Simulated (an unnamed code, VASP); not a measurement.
MgB: VASP beside the unnamed code

File INCAR:

```
PREC = Accurate
ENCUT = 600
EDIFF = 1E-6
ISMEAR = 0
SIGMA = 0.1
LREAL = False
LASPH = True
NELM = 80
ALGO = Normal
ISIF = 3
LWAVE = False
LCHARG = False
GGA = PE
IBRION = 2
NSW = 80
EDIFFG = -0.01
```

Contents of KPOINTS:

```
regular mesh
0
Gamma
  14 14 14
```

POSCAR

```
MgB
1.0
    2.8985117874      0.0000000000      0.0000000000
    0.0000000000      2.8985117874      0.0000000000
    0.0000000000      0.0000000000      2.8985117874
Mg B
1 1
Direct
    0.0000000000      0.0000000000      0.0000000000
    0.5000000000      0.5000000000      0.5000000000
```

Input for the unnamed code:

```yaml
crystal:
  lattice:
    - [2.8985117874, 0.0, 0.0]
    - [0.0, 2.8985117874, 0.0]
    - [0.0, 0.0, 2.8985117874]
  atoms:
    - { symbol: Mg, position: [0.0, 0.0, 0.0] }
    - { symbol: B, position: [0.5, 0.5, 0.5] }
basis:
  ecutwfc: 420
kpoints:
  mp_grid: { grid: [14, 14, 14] }
hamiltonian:
  xc: pbe
scf:
  occupations: { method: gaussian, width: 0.1 }
output:
  forces: true
  stress: true
  eigenvalues: true
relax:
  adjacent_minimum: "off"
  f_tol: 0.01
  max_steps: 60
  cell: { stress_tol: 0.1 }
```

Alike in both runs: task relaxation of cell and atoms; functional PBE; k mesh 14 × 14 × 14; occupations gaussian, width 0.1 eV; no spin polarisation.

|  | VASP | unnamed code |
| --- | --- | --- |
| version | VASP 6.6.1 | unnamed code |
| potentials or method | VASP PAW PBE potentials, release 64 (Mg, B), cutoff 600 eV | scalar-relativistic, plane waves, PAW |
| valence electrons in the cell | 5 | 13 |

|  | VASP | unnamed code | unnamed code less VASP |
| --- | --- | --- | --- |
| gap on the k mesh at the Fermi level, each at its own relaxed structure (eV) | none | none | - |
| relaxed volume (Å³/atom) | 12.10 | 12.13 | +0.039 |
| relaxed cell length with the largest relative difference (Å) | 2.892 | 2.895 | +0.0031 |

A gap of «none» marks a metal or a gap that the smearing closes. VASP's potentials hold 5 valence electrons a cell and the unnamed code's 13, so a difference there can come from the potentials and not from the codes.
